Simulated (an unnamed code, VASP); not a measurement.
## P: VASP beside the unnamed code

The input INCAR:

```
SYSTEM = P
  ALGO = Normal
  DIPOL = 0.5 0.5 0.390
  EDIFF = 1E-6
  ENCUT = 520
  GGA = PE
  IDIPOL = 3
  ISIF = 2
  ISMEAR = 0
  IVDW = 12
  LASPH = .TRUE.
  LCHARG = .FALSE.
  LDIPOL = .TRUE.
  LREAL = .FALSE.
  LWAVE = .FALSE.
  NBANDS = 30
  NELM = 100
  PREC = Accurate
  SIGMA = 0.05
```

KPOINTS

```
k-points
0
G
  8 6 1
  0 0 0
```

File POSCAR:

```
P
1.0
    3.2961869629      0.0000000000      0.0000000000
    0.0000000000      4.4391557027      0.0000000000
    0.0000000000      0.0000000000     21.7461973615
P
8
Direct
    0.5000000000      0.9174951453      0.2069327306
    0.0000000000      0.5825048547      0.2069327306
    0.5000000000      0.0825048547      0.3045635322
    0.0000000000      0.4174951453      0.3045635322
    1.0000000000      0.5825048547      0.4751680723
    1.5000000000      0.9174951453      0.4751680723
    1.0000000000      1.4174951453      0.5727988740
    1.5000000000      1.0825048547      0.5727988740
```

Input for the unnamed code:

```yaml
crystal:
  lattice:
    - [3.2961869629, 0.0, 0.0]
    - [0.0, 4.4391557027, 0.0]
    - [0.0, 0.0, 21.7461973615]
  atoms:
    - { symbol: P, position: [0.5, 0.9174951453, 0.2069327306] }
    - { symbol: P, position: [0.0, 0.5825048547, 0.2069327306] }
    - { symbol: P, position: [0.5, 0.0825048547, 0.3045635322] }
    - { symbol: P, position: [0.0, 0.4174951453, 0.3045635322] }
    - { symbol: P, position: [1.0, 0.5825048547, 0.4751680723] }
    - { symbol: P, position: [1.5, 0.9174951453, 0.4751680723] }
    - { symbol: P, position: [1.0, 1.4174951453, 0.572798874] }
    - { symbol: P, position: [1.5, 1.0825048547, 0.572798874] }
basis:
  ecutwfc: 420
kpoints:
  mp_grid: { grid: [8, 6, 1] }
hamiltonian:
  xc: pbe
  dispersion: d3bj
scf:
  occupations: { method: gaussian, width: 0.05 }
output:
  forces: true
  eigenvalues: true
efield:
  axis: 3
  dipole_correction: true
  ramp_width: 0.04
```

Alike in both runs: task single point; functional PBE; dispersion D3(BJ); k mesh 8 × 6 × 1; occupations gaussian, width 0.05 eV; no spin polarisation.

|  | VASP | unnamed code |
| --- | --- | --- |
| version | VASP 6.6.1 | unnamed code |
| potentials or method | VASP PAW PBE potentials, release 64 (P) | scalar-relativistic, plane waves, PAW |
| plane-wave cutoff (eV) | 520 | 420 |
| valence electrons in the cell | 40 | 40 |

VASP gave:

* gap on the k mesh at the Fermi level (eV): 0.39
* least direct gap on the mesh (eV): 0.39
* rms of the force components (eV/Å): 0.032

**Question.** What did the unnamed code give for the same quantities?

**Answer.** gap on the k mesh at the Fermi level (eV): 0.37; least direct gap on the mesh (eV): 0.37; rms of the force components (eV/Å): 0.046.

Atom by atom the forces differ by 0.031 eV/Å (rms over components).

Run times:

|  | VASP | unnamed code |
| --- | --- | --- |
| wall time | not given | 15 s |
| run on | 1 core | 1 thread |
| processor | AMD EPYC 7R43 (Zen 3) | Arm Neoverse V2 |
| launch command | `mpirun -np 1 vasp_std > vasp.out` | `dft run input.yaml --threads 1 --pin off --max-ram 3072MiB --backend cpu --events-out ev --progress --plain --runs-dir out` |

Each run was timed once on a host shared with other jobs, which can slow it. A run may also have computed things that aren't shown. The unnamed code was a development build.
